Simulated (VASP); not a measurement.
# Hf2SiO4 (P-3m1) in VASP: relaxation of shape and atoms at fixed volume with PBE

Aim: the relaxation of shape and atoms at fixed volume of Hf2SiO4 with PBE.

Program: VASP 6.6.1. These are calculated values, not measurements. Logs are shortened: lines on timing, memory, paths and dates and some standing lists are left out, and cuts for length are marked.

## (1) The cell of the first run

The structure is trigonal, space group P-3m1 (No. 164). The conventional cell has a = 3.172 Å, b = 3.172 Å, c = 15.791 Å, α = 90.00°, β = 90.00°, γ = 120.00°. Hf (site symmetry 3m) has 6 O at 2.08 Å within 2.8 Å. Si (site symmetry -3m) has 6 Si at 3.17 Å within 4.2 Å. Within 2.8 Å of O (site symmetry 3m) lie 3 Hf at 2.08 Å and 3 O at 2.68 Å. Within 2.8 Å of O (site symmetry 3m) lie 3 Hf at 2.08 Å and 3 O at 2.68 Å.

## (2) Relaxation of shape and atoms at fixed volume, PBE (19.65 Å³/atom)

File INCAR:

```
SYSTEM = Hf2SiO4
ALGO = Normal ; EDIFF = 1E-6
EDIFFG = -0.01 ; ENCUT = 600
GGA = PE ; IBRION = 2
ISIF = 4 ; ISMEAR = 0
LASPH = .True. ; LCHARG = .False.
LREAL = .False. ; LWAVE = .False.
NELM = 100 ; NSW = 50
PREC = Accurate ; SIGMA = 0.1
```

File KPOINTS:

```
k-points
0
Gamma
  12 12 2
  0 0 0
```

File POSCAR:

```
Hf2SiO4
1.0
    3.1716673617      0.0000000000      0.0000000000
   -1.5858336809      2.7467445076      0.0000000000
    0.0000000000      0.0000000000     15.7911305208
Hf Si O
2 1 4
Direct
    0.0000000000      0.0000000000      0.6719058367
    0.0000000000      0.0000000000      0.3280941633
    0.0000000000      0.0000000000      0.0000000000
    0.3333333333      0.6666666667      0.6097574187
    0.6666666667      0.3333333333      0.3902425813
    0.6666666667      0.3333333333      0.7340534043
    0.3333333333      0.6666666667      0.2659465957
```

Potentials or basis: VASP PAW PBE potentials, release 64 (Hf_pv, Si, O).

Launch:

```bash
$ cat potpaw_PBE.64/Hf_pv/POTCAR potpaw_PBE.64/Si/POTCAR potpaw_PBE.64/O/POTCAR > POTCAR
$ mpirun -np 1 vasp_std > vasp.out
```

OUTCAR:

```text
SYSTEM = Hf2SiO4
   EDIFF = 1E-6
   EDIFFG = -0.01
   ENCUT = 600
   GGA = PE
   IBRION = 2
   ISIF = 4
   ISMEAR = 0
   LASPH = .True.
   LREAL = .False.
   NELM = 100
   NSW = 50
   PREC = Accurate

 ion  position               nearest neighbor table
   1  0.000  0.000  0.672-   6 2.08   6 2.08   6 2.08   4 2.08   4 2.08   4 2.08
   2  0.000  0.000  0.328-   7 2.08   7 2.08   7 2.08   5 2.08   5 2.08   5 2.08
   3  0.000  0.000  0.000-
   4  0.333  0.667  0.610-   1 2.08   1 2.08   1 2.08
   5  0.667  0.333  0.390-   2 2.08   2 2.08   2 2.08
   6  0.667  0.333  0.734-   1 2.08   1 2.08   1 2.08
   7  0.333  0.667  0.266-   2 2.08   2 2.08   2 2.08

  LATTYP: Found a hexagonal cell.
 ALAT       =     3.1716673617
 C/A-ratio  =     4.9788104237

  Lattice vectors:

 A1 = (   3.1716673617,   0.0000000000,   0.0000000000)
 A2 = (  -1.5858336809,   2.7467445076,   0.0000000000)
 A3 = (   0.0000000000,   0.0000000000,  15.7911305208)

Analysis of symmetry for initial positions (statically):
=====================================================================
 Subroutine PRICEL returns:
 Original cell was already a primitive cell.

 Routine SETGRP: Setting up the symmetry group for a
 hexagonal supercell.

 Subroutine GETGRP returns: Found 12 space group operations
 (whereof 12 operations were pure point group operations)
 out of a pool of 24 trial point group operations.

The static configuration has the point symmetry D_3d.

Analysis of symmetry for dynamics (positions and initial velocities):
=====================================================================
 Subroutine PRICEL returns:
 Original cell was already a primitive cell.

 Routine SETGRP: Setting up the symmetry group for a
 hexagonal supercell.

 Subroutine GETGRP returns: Found 12 space group operations
 (whereof 12 operations were pure point group operations)
 out of a pool of 24 trial point group operations.

The dynamic configuration has the point symmetry D_3d.

 Subroutine INISYM returns: Found 12 space group operations
 (whereof 12 operations are pure point group operations),
 and found     1 'primitive' translations

----------------------------------------------------------------------------------------

                                     Primitive cell

  volume of cell :     137.5685

  direct lattice vectors                    reciprocal lattice vectors
     3.171667362  0.000000000  0.000000000     0.315291576  0.182033676  0.000000000
    -1.585833681  2.746744508  0.000000000     0.000000000  0.364067352  0.000000000
     0.000000000  0.000000000 15.791130521     0.000000000  0.000000000  0.063326688

  length of vectors
     3.171667362  3.171667362 15.791130521     0.364067352  0.364067352  0.063326688

  position of ions in fractional coordinates (direct lattice)
     0.000000000  0.000000000  0.671905837
     0.000000000  0.000000000  0.328094163
     0.000000000  0.000000000  0.000000000
     0.333333333  0.666666667  0.609757419
     0.666666667  0.333333333  0.390242581
     0.666666667  0.333333333  0.734053404
     0.333333333  0.666666667  0.265946596

  ion indices of the primitive-cell ions
   primitive index   ion index
                 1           1
                 2           2
                 3           3
                 4           4
                 5           5
                 6           6
                 7           7

----------------------------------------------------------------------------------------

 KPOINTS: k-points

Automatic generation of k-mesh.
 Grid dimensions read from file:
 generate k-points for:   12   12    2

 Generating k-lattice:

  Cartesian coordinates                     Fractional coordinates (reciprocal lattice)
     0.026274298  0.015169473  0.000000000     0.083333333 -0.000000000  0.000000000
     0.000000000  0.030338946  0.000000000     0.000000000  0.083333333  0.000000000
     0.000000000  0.000000000  0.031663344     0.000000000  0.000000000  0.500000000

  Length of vectors
     0.030338946  0.030338946  0.031663344

  Shift w.r.t. Gamma in fractional coordinates (k-lattice)
     0.000000000  0.000000000  0.000000000

 Subroutine IBZKPT returns following result:
 ===========================================

 Found     38 irreducible k-points:

 Following reciprocal coordinates:
            Coordinates               Weight
  0.000000  0.000000  0.000000      1.000000
  0.083333 -0.000000  0.000000      6.000000
  0.166667 -0.000000  0.000000      6.000000
  0.250000  0.000000  0.000000      6.000000
  0.333333 -0.000000  0.000000      6.000000
  0.416667 -0.000000  0.000000      6.000000
[... 16 lines left out ...]
  0.250000  0.000000  0.500000      6.000000
  0.333333 -0.000000  0.500000      6.000000
 [... further k-points ...]
   k-points           NKPTS =     38   k-points in BZ     NKDIM =     38   number of bands    NBANDS=     28
   number of dos      NEDOS =    301   number of ions     NIONS =      7
   total plane-waves  NPLWV =  98784
   dimension x,y,z NGX =    28 NGY =   28 NGZ =  126
   dimension x,y,z NGXF=    56 NGYF=   56 NGZF=  252
   ions per type =               2   1   4
   NGX,Y,Z   is equivalent  to a cutoff of  14.68, 14.68, 13.27 a.u.
   NGXF,Y,Z  is equivalent  to a cutoff of  29.35, 29.35, 26.53 a.u.
 SYSTEM =  Hf2SiO4
   PREC   = accura    normal or accurate (medium, high low for compatibility)
   ISTART =      0    job   : 0-new  1-cont  2-samecut
   ICHARG =      2    charge: 1-file 2-atom 10-const
   ISPIN  =      1    spin polarized calculation?
   LNONCOLLINEAR =      F non collinear calculations
   LSORBIT =      F    spin-orbit coupling
   LASPH  =      T    aspherical Exc in radial PAW
   ENCUT  =  600.0 eV  44.10 Ry    6.64 a.u.   6.33  6.33 31.54*2*pi/ulx,y,z
   NELM   =    100;   NELMIN=  2; NELMDL= -5     # of ELM steps
   EDIFF  = 0.1E-05   stopping-criterion for ELM
   LREAL  =      F    real-space projection
   EDIFFG = -.1E-01   stopping-criterion for IOM
   NSW    =     50    number of steps for IOM
   IBRION =      2    ionic relax: 0-MD 1-quasi-New 2-CG
   NFREE  =      1    steps in history (QN), initial steepest desc. (CG)
   ISIF   =      4    stress and relaxation
   ISYM   =      2    0-nonsym 1-usesym 2-fastsym
   POTIM  = 0.5000    time-step for ionic-motion
   TEBEG  =    0.0;   TEEND  =   0.0 temperature during run
   PSTRESS=    0.0 pullay stress
   NELECT =      48.0000    total number of electrons
   NUPDOWN=      -1.0000    fix difference up-down
   EMIN   =  10.00;   EMAX   =-10.00  energy-range for DOS
   EFERMI =   0.00;   METHOD = LEGACY
   ISMEAR =     0;   SIGMA  =   0.10  broadening in eV -4-tet -1-fermi 0-gaus
   EFERMI_NEDOS =   21; number of points for ismear=-14 and -15
   IALGO  =     38    algorithm
   IMIX   =      4    mixing-type and parameters
     AMIX     =   0.40;   BMIX     =  1.00
     AMIX_MAG =   1.60;   BMIX_MAG =  1.00
  volume/ion in A,a.u.               =      19.65       132.62
  Fermi-wavevector in a.u.,A,eV,Ry     =   1.152521  2.177949 18.072684  1.328305
  Thomas-Fermi vector in A             =   2.289171
   LORBIT       =      0    0 simple, 1 ext, 2 COOP (PROOUT), +10 PAW based schemes
   GGA     = PE    functional components
   LHFCALC =     F    Hartree Fock is set to
   AEXX    =    0.0000 exact exchange contribution
   IVDW    =     0    specifies the selected vdW correction
   LEPSILON=     F    determine dielectric tensor
   LRPA    =     F    only Hartree local field effects (RPA)
 conjugate gradient relaxation of ions
 non-spin polarized calculation
 Gauss-broadening in eV      SIGMA  =   0.10
  energy-cutoff  :      600.00
  volume of cell :      137.57
 maximum number of plane-waves:      4627
 NGX is ok and might be reduce to    28
   NGX = 13   NGY = 13   NGZ = 63

--------------------------------------- Ionic step        1  -------------------------------------------

 number of electron      48.0000004 magnetization

 Free energy of the ion-electron system (eV)
  ---------------------------------------------------
  ext. energy  EPLUGINS =         0.00000000
  ---------------------------------------------------
  free energy    TOTEN  =       -62.99146501 eV

  energy without entropy =      -62.97977862  energy(sigma->0) =      -62.98562182

------------------------ aborting loop because EDIFF is reached ----------------------------------------

  FORCE on cell =-STRESS in cart. coord.  units (eV):
  Direction    XX          YY          ZZ          XY          YZ          ZX
  --------------------------------------------------------------------------------------
  -------------------------------------------------------------------------------------
  Total        2.6435151      2.6435151      1.0002906     -0.0000000      0.0000000      0.0000000
  in kB       30.7874173     30.7874173     11.6497776     -0.0000000      0.0000000      0.0000000
  external PRESSURE =      24.4082041 kB  Pullay stress =       0.0000000 kB
[... 149 lines left out ...]
  energy  without entropy=      -63.0012407882  energy(sigma->0) =      -63.00665278

--------------------------------------- Ionic step        5  -------------------------------------------

 number of electron      48.0000005 magnetization

 Free energy of the ion-electron system (eV)
  ---------------------------------------------------
  ext. energy  EPLUGINS =         0.00000000
  ---------------------------------------------------
  free energy    TOTEN  =       -63.01304264 eV

  energy without entropy =      -63.00239706  energy(sigma->0) =      -63.00771985

 E-fermi :   2.2070     XC(G=0):  -8.4756

 val. band max:        2.1727865183   @ k =   0.3333   0.2500   0.5000
 cond. band min:       2.2479730663   @ k =   0.2500   0.0833   0.5000
 fundamental gap:      0.0751865480
 Fermi energy:         2.2069726479

 k-point     1 :       0.0000    0.0000    0.0000
  band No.  band energies     occupation
      1     -29.9869      2.00000
      2     -29.9865      2.00000
      3     -29.4851      2.00000
      4     -29.4851      2.00000
      5     -29.4850      2.00000
      6     -29.4850      2.00000
[... 733 lines left out ...]
     27       3.9815      0.00000
     28       5.4704      0.00000

 [... further k-points ...]

------------------------ aborting loop because EDIFF is reached ----------------------------------------

  FORCE on cell =-STRESS in cart. coord.  units (eV):
  Direction    XX          YY          ZZ          XY          YZ          ZX
  --------------------------------------------------------------------------------------
  -------------------------------------------------------------------------------------
  Total        0.0079555      0.0079555     -0.0399592     -0.0000000      0.0000000      0.0000000
  in kB        0.0926528      0.0926528     -0.4653805     -0.0000000      0.0000000      0.0000000
  external PRESSURE =      -0.0933583 kB  Pullay stress =       0.0000000 kB
[... 22 lines left out ...]
  FREE ENERGIE OF THE ION-ELECTRON SYSTEM (eV)
  ---------------------------------------------------
  free  energy   TOTEN  =       -63.0130426399 eV

  energy  without entropy=      -63.0023970640  energy(sigma->0) =      -63.00771985

 reached required accuracy - stopping structural energy minimisation
```

Wall time 17 min (1 thread of Oxide Virtual Turin-like, shared host); peak memory 0.38 GiB.

Results:

```yaml
Free_energy: -63.0130 eV
Energy_gained_by_relaxing: 3.1 meV/atom
Ionic_steps: 5
Pressure_after_relaxing: 0.0 GPa
Largest_force_after_relaxing: 0.005 eV/Å
Band_gap_on_the_k_mesh: zero (bands 24 and 25 overlap by 1.20 eV)
```

Forces in eV/Å, atoms in the order of the input:
```
Hf   0.000  0.000  0.003
Hf   0.000  0.000 -0.003
Si   0.000  0.000  0.000
O    0.000  0.000  0.005
O    0.000  0.000 -0.005
O    0.000  0.000 -0.003
O    0.000  0.000  0.003
```

Step by step:
| step | energy change (eV) | largest force (eV/Å) | pressure (GPa) | volume (Å³) |
| --- | --- | --- | --- | --- |
| 1 | 0.0000 | 0.2696 | 2.44 | 137.57 |
| 2 | -0.0179 | 0.0590 | 0.90 | 137.57 |
| 3 | -0.0206 | 0.0700 | -0.01 | 137.57 |
| 4 | -0.0206 | 0.0638 | 0.03 | 137.57 |
| 5 | -0.0216 | 0.0047 | -0.01 | 137.57 |

Final structure:
```cif
data_structure
_symmetry_space_group_name_H-M 'P 1'
_symmetry_Int_Tables_number 1
_cell_length_a 3.1950
_cell_length_b 3.1950
_cell_length_c 15.5618
_cell_angle_alpha 90.000
_cell_angle_beta 90.000
_cell_angle_gamma 120.000
_cell_volume 137.57
loop_
_atom_site_label
_atom_site_type_symbol
_atom_site_fract_x
_atom_site_fract_y
_atom_site_fract_z
_atom_site_occupancy
Hf1 Hf 0.00000 0.00000 0.67191 1
Hf2 Hf 0.00000 0.00000 0.32809 1
Si1 Si 0.00000 0.00000 0.00000 1
O1 O 0.33333 0.66667 0.60863 1
O2 O 0.66667 0.33333 0.39137 1
O3 O 0.66667 0.33333 0.73520 1
O4 O 0.33333 0.66667 0.26480 1
```

Levels at points of the mesh, in eV from the Fermi level:
| k point | band 22 | band 23 | band 24 | band 25 | band 26 | band 27 |
| --- | --- | --- | --- | --- | --- | --- |
| (0.00, 0.00, 0.00) | -3.50 | -3.50 | -1.36 | 2.01 | 2.01 | 2.02 |
| (0.50, 0.00, 0.00) | -3.78 | -3.66 | -2.62 | 1.44 | 1.58 | 1.67 |
| (0.00, 0.00, 0.50) | -3.50 | -3.50 | -1.36 | 2.01 | 2.01 | 2.02 |
| (0.50, 0.00, 0.50) | -3.78 | -3.66 | -2.62 | 1.43 | 1.63 | 1.64 |

Caveat: spin-orbit coupling is left out, which moves the levels of the heavy elements.

The gap in the log of VASP goes by the Fermi energy; the results here count the filled bands.